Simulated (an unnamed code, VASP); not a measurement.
## Two plane-wave programs on MgSe

```
Mg Se
1.0
     0.00000    2.93577    2.93577
     2.93577    0.00000    2.93577
     2.93577    2.93577    0.00000
Mg Se
1 1
Direct
  0.00000 0.00000 0.00000
  0.25000 0.25000 0.25000
```

Alike in both runs: task single point; functional LDA; k mesh 8 × 8 × 8; no spin polarisation.

```csv
,VASP,unnamed code
version,VASP 6.6.1,unnamed code
potentials or method,"VASP PAW LDA potentials, release 64 (Mg, Se), cutoff 600 eV","scalar-relativistic, plane waves, PAW"
occupations,"gaussian, width 0.01 eV",fixed
valence electrons in the cell,8,26
```

|  | VASP | unnamed code | unnamed code less VASP |
| --- | --- | --- | --- |
| gap on the k mesh at the Fermi level (eV) | 2.57 | 2.55 | -0.018 |
| least direct gap on the mesh (eV) | 2.57 | 2.55 | -0.018 |

The unnamed code warns that its potentials were made for another functional, while VASP's fit it. LDA's correlation is that of Perdew and Zunger in VASP and of Perdew and Wang (1992) in the unnamed code. VASP's potentials hold 8 valence electrons a cell and the unnamed code's 26, so a difference there can come from the potentials and not from the codes.

Cost of the runs:

- unnamed code: 0.48 s of wall time on 4 threads of an AMD EPYC 9R45 (Zen 5), started by `dft run input.yaml --threads 4 --pin off --max-ram 10240MiB --backend cpu --events-out ev --progress --plain --runs-dir out`.

Each time is that of a single run on a shared host, so it is rough. A time includes anything else that the run computed. The unnamed code was a development build.
